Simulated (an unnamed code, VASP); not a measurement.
**HfB in VASP and in the unnamed code**

```
CELL_PARAMETERS angstrom
0.00000 2.31000 2.31000
2.31000 0.00000 2.31000
2.31000 2.31000 0.00000
ATOMIC_POSITIONS crystal
Hf 0.50000 0.50000 0.50000
B 0.00000 0.00000 0.00000
```

Alike in both runs: task relaxation of cell and atoms; functional r2SCAN; k mesh 10 × 10 × 10; occupations fermi-dirac, width 0.05 eV; no spin polarisation; Hubbard terms Hf d U = 3.0 eV.

|  | VASP | unnamed code |
| --- | --- | --- |
| version | VASP 6.6.1 | unnamed code |
| potentials or method | VASP PAW PBE potentials, release 64 (Hf_pv, B) | unnamed-code PAW |
| plane-wave cutoff (eV) | 600 | 500 |
| valence electrons in the cell | 13 | 29 |

|  | VASP | unnamed code | unnamed code less VASP |
| --- | --- | --- | --- |
| gap on the k mesh at the Fermi level, each at its own relaxed structure (eV) | none | none | - |
| relaxed volume (Å³/atom) | 14.70 | 14.45 | -0.246 |
| relaxed length of the cell vector where the two differ most in proportion (Å) | 3.464 | 3.445 | -0.0194 |

VASP's potentials were made for PBE, not for r2SCAN. The programs project onto different local orbitals, so the same U acts differently, and such runs can settle in different states. A gap of «none» marks a metal or a gap that the smearing closes. VASP's potentials hold 13 valence electrons a cell and the unnamed code's 29, so a difference there can come from the potentials and not from the codes.

Spin-orbit coupling is off throughout. Noted on VASP's run: the volume moved by over 15 %. Noted on the unnamed code's run: the volume moved by over 15 %; the plane-wave basis is chosen anew once the cell has moved, so the energies of steps on either side of that aren't comparable.

Time and hardware:

- unnamed code: 6 s of wall time on 2 threads of an AMD EPYC 9R45 (Zen 5), started by `dft run input.yaml --threads 2 --pin off --max-ram 5632MiB --backend cpu --events-out ev --progress --plain --runs-dir out`.

Each run was timed once on a host shared with other jobs, which can slow it. The unnamed code's time covers its whole relaxation, of 7 steps. The unnamed code was a development build.
